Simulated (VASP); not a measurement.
# SiC2 (P3m1) in VASP: settings compared, part 3 of 3

VASP 6.6.1.

## 7. Relaxation of cell and atoms, r2SCAN

This run uses another cell than the first one, of 9.01 Å³/atom.

Contents of POSCAR:

```
SiC2
1.0
    2.9414508540      0.0000000000      0.0000000000
   -1.4707254270      2.5473711636      0.0000000000
    0.0000000000      0.0000000000      7.2130328408
C Si
4 2
Direct
    0.0000000000      0.0000000000     -0.0204522894
    0.6666666667      0.3333333333      0.6921920682
    0.3333333333      0.6666666667      0.3354215909
    0.6666666667      0.3333333333      0.9057912592
    0.3333333333      0.6666666667      0.5952532211
    0.0000000000      0.0000000000      0.2417941500
```

Contents of INCAR.step1:

```
SYSTEM = SiC2
  PREC = Accurate
  ENCUT = 600
  ISMEAR = -1
  SIGMA = 0.02
  LREAL = .FALSE.
  LASPH = .TRUE.
  NELM = 100
  GGA = PE
  ALGO = Normal
  EDIFF = 1E-4
  LWAVE = .TRUE.
  LCHARG = .FALSE.
```

Contents of INCAR.step2:

```
SYSTEM = SiC2
  PREC = Accurate
  ENCUT = 600
  EDIFF = 1E-6
  ISMEAR = -1
  SIGMA = 0.02
  LREAL = .FALSE.
  LASPH = .TRUE.
  NELM = 100
  ALGO = Normal
  ISIF = 3
  LWAVE = .FALSE.
  LCHARG = .FALSE.
  METAGGA = R2SCAN
  LMIXTAU = .TRUE.
  IBRION = 2
  NSW = 80
  EDIFFG = -0.005
  ISTART = 1
```

Contents of KPOINTS:

```
regular mesh
0
G
  12 12 4
  0 0 0
```

Potentials or basis: VASP PAW PBE potentials, release 64 (C, Si).

The run is started by

```bash
$ cat potpaw_PBE.64/C/POTCAR potpaw_PBE.64/Si/POTCAR > POTCAR
$ cp INCAR.step1 INCAR
$ mpirun -np 1 vasp_std > vasp.out
$ cp INCAR.step2 INCAR
$ mpirun -np 1 vasp_std > vasp.out
```

OUTCAR:

```text
SYSTEM = SiC2
   PREC = Accurate
   ENCUT = 600
   EDIFF = 1E-6
   ISMEAR = -1
   LREAL = .FALSE.
   LASPH = .TRUE.
   NELM = 100
   ISIF = 3
   METAGGA = R2SCAN
   IBRION = 2
   NSW = 80
   EDIFFG = -0.005
   ISTART = 1

 ion  position               nearest neighbor table
   1  0.000  0.000  0.980-   4 1.78   4 1.78   4 1.78   6 1.89
   2  0.667  0.333  0.692-   4 1.54   5 1.84   5 1.84   5 1.84
   3  0.333  0.667  0.335-   6 1.83   6 1.83   6 1.83   5 1.87
   4  0.667  0.333  0.906-   2 1.54   1 1.78   1 1.78   1 1.78
   5  0.333  0.667  0.595-   2 1.84   2 1.84   2 1.84   3 1.87   6 3.06   6 3.06   6 3.06
   6  0.000  0.000  0.242-   3 1.83   3 1.83   3 1.83   1 1.89   5 3.06   5 3.06   5 3.06

  LATTYP: Found a hexagonal cell.
 ALAT       =     2.9414508540
 C/A-ratio  =     2.4522023990

  Lattice vectors:

 A1 = (   2.9414508540,   0.0000000000,   0.0000000000)
 A2 = (  -1.4707254270,   2.5473711636,   0.0000000000)
 A3 = (   0.0000000000,   0.0000000000,   7.2130328408)

Analysis of symmetry for initial positions (statically):
=====================================================================
 Subroutine PRICEL returns:
 Original cell was already a primitive cell.

 Routine SETGRP: Setting up the symmetry group for a
 hexagonal supercell.

 Subroutine GETGRP returns: Found  6 space group operations
 (whereof  6 operations were pure point group operations)
 out of a pool of 24 trial point group operations.

The static configuration has the point symmetry C_3v.

Analysis of symmetry for dynamics (positions and initial velocities):
=====================================================================
 Subroutine PRICEL returns:
 Original cell was already a primitive cell.

 Routine SETGRP: Setting up the symmetry group for a
 hexagonal supercell.

 Subroutine GETGRP returns: Found  6 space group operations
 (whereof  6 operations were pure point group operations)
 out of a pool of 24 trial point group operations.

The dynamic configuration has the point symmetry C_3v.
[... 136 lines left out ...]
   LEPSILON=     F    determine dielectric tensor
   LRPA    =     F    only Hartree local field effects (RPA)
 conjugate gradient relaxation of ions
 non-spin polarized calculation
  energy-cutoff  :      600.00
  volume of cell :       54.05
 maximum number of plane-waves:      1832
   NGX = 11   NGY = 11   NGZ = 29

--------------------------------------- Ionic step        1  -------------------------------------------

 number of electron      24.0000002 magnetization

 Free energy of the ion-electron system (eV)
  ---------------------------------------------------
  ext. energy  EPLUGINS =         0.00000000
  ---------------------------------------------------
  free energy    TOTEN  =       -55.66073104 eV

  energy without entropy =      -55.66073104  energy(sigma->0) =      -55.66073104

------------------------ aborting loop because EDIFF is reached ----------------------------------------

  FORCE on cell =-STRESS in cart. coord.  units (eV):
  Direction    XX          YY          ZZ          XY          YZ          ZX
  --------------------------------------------------------------------------------------
  -------------------------------------------------------------------------------------
  Total       -1.1690721     -1.1690721     -1.4175359      0.0000000     -0.0000000      0.0000000
  in kB      -34.6561367    -34.6561367    -42.0216312      0.0000000     -0.0000000      0.0000000
  external PRESSURE =     -37.1113015 kB  Pullay stress =       0.0000000 kB
[... 307 lines left out ...]
--------------------------------------- Ionic step        9  -------------------------------------------

 number of electron      24.0000002 magnetization

 Free energy of the ion-electron system (eV)
  ---------------------------------------------------
  ext. energy  EPLUGINS =         0.00000000
  ---------------------------------------------------
  free energy    TOTEN  =       -55.67262965 eV

  energy without entropy =      -55.67262965  energy(sigma->0) =      -55.67262965

 E-fermi :   9.0325     XC(G=0): -12.4147

 val. band max:        8.6513569468   @ k =   0.0000   0.0000   0.0000
 cond. band min:      10.3008807123   @ k =   0.5000   0.0000   0.0000
 fundamental gap:      1.6495237655
 Fermi energy:         9.0325337725

 k-point     1 :       0.0000    0.0000    0.0000
  band No.  band energies     occupation
      1      -9.7363      2.00000
      2      -7.4293      2.00000
      3      -6.5304      2.00000
      4       0.1617      2.00000
      5       1.2886      2.00000
      6       5.9965      2.00000
[... 433 lines left out ...]
      3      -5.2775      2.00000
      4      -0.8356      2.00000
      5       2.8960      2.00000
      6       3.8591      2.00000
[... 8 lines left out ...]
     15      14.7139      0.00000
     16      15.0874      0.00000

 [... further k-points ...]

------------------------ aborting loop because EDIFF is reached ----------------------------------------

  FORCE on cell =-STRESS in cart. coord.  units (eV):
  Direction    XX          YY          ZZ          XY          YZ          ZX
  --------------------------------------------------------------------------------------
  -------------------------------------------------------------------------------------
  Total        0.0045137      0.0045137     -0.0087082      0.0000000     -0.0000000     -0.0000000
  in kB        0.1357080      0.1357080     -0.2618201      0.0000000     -0.0000000     -0.0000000
  external PRESSURE =       0.0031986 kB  Pullay stress =       0.0000000 kB
[... 21 lines left out ...]
  FREE ENERGIE OF THE ION-ELECTRON SYSTEM (eV)
  ---------------------------------------------------
  free  energy   TOTEN  =       -55.6726296499 eV

  energy  without entropy=      -55.6726296499  energy(sigma->0) =      -55.67262965

 reached required accuracy - stopping structural energy minimisation
```

OUTCAR.step1:

```text
SYSTEM = SiC2
   PREC = Accurate
   ENCUT = 600
   ISMEAR = -1
   LREAL = .FALSE.
   LASPH = .TRUE.
   NELM = 100
[... 691 lines left out ...]
      1.47073      0.84912      6.53350         0.000000     -0.000000      0.019464
     -0.00000      1.69825      4.29358         0.000000     -0.000000      0.001726
      0.00000      0.00000      1.74407        -0.000000     -0.000000      0.003388
 -----------------------------------------------------------------------------------
    total drift:                               -0.000000     -0.000000      0.000722

  FREE ENERGIE OF THE ION-ELECTRON SYSTEM (eV)
  ---------------------------------------------------
  free  energy   TOTEN  =       -45.7415615222 eV

  energy  without entropy=      -45.7415615222  energy(sigma->0) =      -45.74156152
```

Wall time 13 min (1 thread of Intel Xeon Platinum 8488C (Sapphire Rapids), shared host); peak memory 0.23 GiB.

Results:

```
Free energy                           : -55.6726 eV
Relaxed volume                        : 8.88 Å³/atom
Relaxed cell                          : a = 2.929 Å, b = 2.929 Å, c = 7.171 Å, α = 90.00°, β = 90.00°, γ = 120.00°
Space group after relaxing (to 0.1 Å) : P3m1 (No. 156)
Energy gained by relaxing             : 2.0 meV/atom
Ionic steps                           : 9
Pressure after relaxing               : 0.0 GPa
Band gap on the k mesh                : 1.65 eV (least direct gap 3.22 eV)
```

The path:
| step | energy change (eV) | largest force (eV/Å) | pressure (GPa) | volume (Å³) |
| --- | --- | --- | --- | --- |
| 1 | 0.0000 | 0.3397 | -3.71 | 54.05 |
| 2 | 0.0059 | 0.5049 | 4.71 | 52.43 |
| 3 | -0.0113 | 0.1283 | -0.06 | 53.31 |
| 4 | -0.0115 | 0.1265 | 0.22 | 53.23 |
| 5 | -0.0118 | 0.0410 | 0.09 | 53.27 |
| 6 | -0.0119 | 0.0164 | -0.01 | 53.29 |
| 7 | -0.0119 | 0.0081 | 0.01 | 53.29 |
| 8 | -0.0119 | 0.0052 | 0.00 | 53.29 |
| 9 | -0.0119 | 0.0012 | 0.00 | 53.29 |

Final structure:
```xyz
6
Lattice="2.9292 0.0000 0.0000 -1.4646 2.5368 0.0000 0.0000 0.0000 7.1713" Properties=species:S:1:pos:R:3 pbc="T T T"
C     0.0000    0.0000    7.0307
C     1.4646    0.8456    4.9539
C     0.0000    1.6912    2.4044
C     1.4646    0.8456    6.4959
Si    0.0000    1.6912    4.2689
Si    1.4646    2.5368    1.7386
```

Caveat: the PAW data sets were made with another functional, which shifts forces and pressure a little.

## 8. The runs side by side

```csv
task,level,cell,cutoff (eV),smearing,gap on the mesh (eV),pressure (GPa),relaxed volume (Å³/atom),largest force (eV/Å)
single point,PBE,"a = 2.930, b = 2.930, c = 7.175 Å, angles 90.0, 90.0, 120.0°, 6 atoms, atomic positions A",520,fermi-dirac 0.02 eV,1.33,3.4,-,0.23
single point,PBE,"a = 2.941, b = 2.941, c = 7.213 Å, angles 90.0, 90.0, 120.0°, 6 atoms, atomic positions B",520,fermi-dirac 0.02 eV,1.30,0.0,-,0.03
single point,r2SCAN,"a = 2.930, b = 2.930, c = 7.175 Å, angles 90.0, 90.0, 120.0°, 6 atoms, atomic positions A",520,fermi-dirac 0.02 eV,1.64,-0.1,-,0.07
single point,r2SCAN,"a = 2.930, b = 2.930, c = 7.175 Å, angles 90.0, 90.0, 120.0°, 6 atoms, atomic positions A",520,gaussian 0.01 eV,1.64,-0.1,-,0.07
relaxation of cell and atoms,PBE,"relaxed from a = 2.863, b = 2.863, c = 7.013 Å, angles 90.0, 90.0, 120.0°, 6 atoms, atomic positions C",600,fermi-dirac 0.02 eV,1.30,0.0,9.00,-
relaxation of cell and atoms,r2SCAN,"relaxed from a = 2.941, b = 2.941, c = 7.213 Å, angles 90.0, 90.0, 120.0°, 6 atoms, atomic positions B",600,fermi-dirac 0.02 eV,1.65,0.0,8.88,-
```

Alike in all rows: potentials or basis VASP PAW PBE potentials, release 64 (C, Si); no spin polarisation; k mesh 12 × 12 × 4.

On the cell as given the gap runs from 1.33 eV (PBE) to 1.64 eV (r2SCAN). The pressure there spans -0.1 GPa (r2SCAN) to 3.4 GPa (PBE); a positive pressure means that this level wants a larger cell, a negative one a smaller.

Caveats: the PAW data sets were made with another functional, which shifts forces and pressure a little (at least some runs); the cell stands under pressure (at least some runs).

Total energies depend on the potentials used, so only differences within one code and one set of settings carry meaning.
